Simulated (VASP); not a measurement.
A run of VASP 6.6.1 is set up as follows.

File INCAR:

```
PREC = Accurate
ENCUT = 400
EDIFF = 1E-6
ISMEAR = 0
SIGMA = 0.04
LREAL = False
LASPH = True
NELM = 120
ALGO = Normal
ISIF = 2
LWAVE = False
LCHARG = False
LDIPOL = True
IDIPOL = 3
DIPOL = 0.5 0.5 0.746
GGA = PE
IVDW = 12
NBANDS = 24
GGA_COMPAT = False
NELMDL = -8
```

Contents of KPOINTS:

```
Automatic mesh
0
Gamma
  6 6 1
```

The input POSCAR:

```
As
1.0
   -0.0000000286      6.1849724627      0.0000000000
   -5.3563432601     -3.0924862561      0.0000000000
    0.0000000000      0.0000000000     31.0624930561
As
6
Direct
    0.3333333333      0.1666666667      0.7205279991
    0.0000000000      0.5000000000      0.7212114959
    0.6666666667      0.8333333333      0.7259089822
    0.0136726488      0.8343268600      0.7691648557
    0.6656731400      0.1793457887      0.7691648557
    0.3206542113      0.4863273512      0.7691648557
```

Potentials or basis: VASP PAW PBE potentials, release 64 (As).

Run with:

```sh
$ cat potpaw_PBE.64/As/POTCAR > POTCAR
$ mpirun -np 1 vasp_std > vasp.out
```

Estimate the dispersion energy per atom.

-0.211 eV.

Predict the largest force.

0.681 eV/Å.

Predict the band gap on the k mesh.

1.30 eV.

Forces in eV/Å, atoms in the order of the input:
```
As   0.000  0.000  0.681
As   0.000  0.000  0.585
As   0.000  0.000  0.454
As  -0.014 -0.178 -0.574
As   0.161  0.077 -0.574
As  -0.147  0.101 -0.574
```

Time and hardware: the PBE+D3(BJ) single point behind this (6 atoms in its input) took 4.4 min on one MPI rank of Intel Xeon 8481C. The host was shared with other jobs, which can slow a run.
